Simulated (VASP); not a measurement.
A run of VASP 6.6.1 is set up as follows.

INCAR

```
PREC = Accurate ; ENCUT = 500
EDIFF = 1E-6 ; ISMEAR = -1
SIGMA = 0.1 ; LREAL = False
LASPH = True ; NELM = 200
ALGO = Normal ; ISIF = 2
LWAVE = False ; LCHARG = False
MAGMOM = 0 0 0 ; LORBIT = 11
LSORBIT = True ; GGA_COMPAT = False
LORBMOM = True ; GGA = PE
NBANDS = 25
```

File KPOINTS:

```
regular mesh
0
Gamma
  6 6 6
```

The input POSCAR:

```
Pb
1.0
    0.0000000000      2.5378820000      2.5378820000
    2.5378820000      0.0000000000      2.5378820000
    2.5378820000      2.5378820000      0.0000000000
Pb
1
Direct
    0.0000000000      0.0000000000      0.0000000000
```

Potentials or basis: VASP PAW PBE potentials, release 64 (Pb_d).

Command:

```sh
$ cat potpaw_PBE.64/Pb_d/POTCAR > POTCAR
$ mpirun -np 1 vasp_ncl > vasp.out
```

Estimate the pressure.

0.4 GPa.

What does it give for the net moment?

0.00 μB per cell.

Moments on the atoms (μB; x, y, z):
```
Pb  0.00 0.00 0.00
```

Run time: the PBE single point with spin-orbit coupling behind this needed 63 s on one MPI rank of Intel Xeon 8259CL. The host was shared with other jobs.
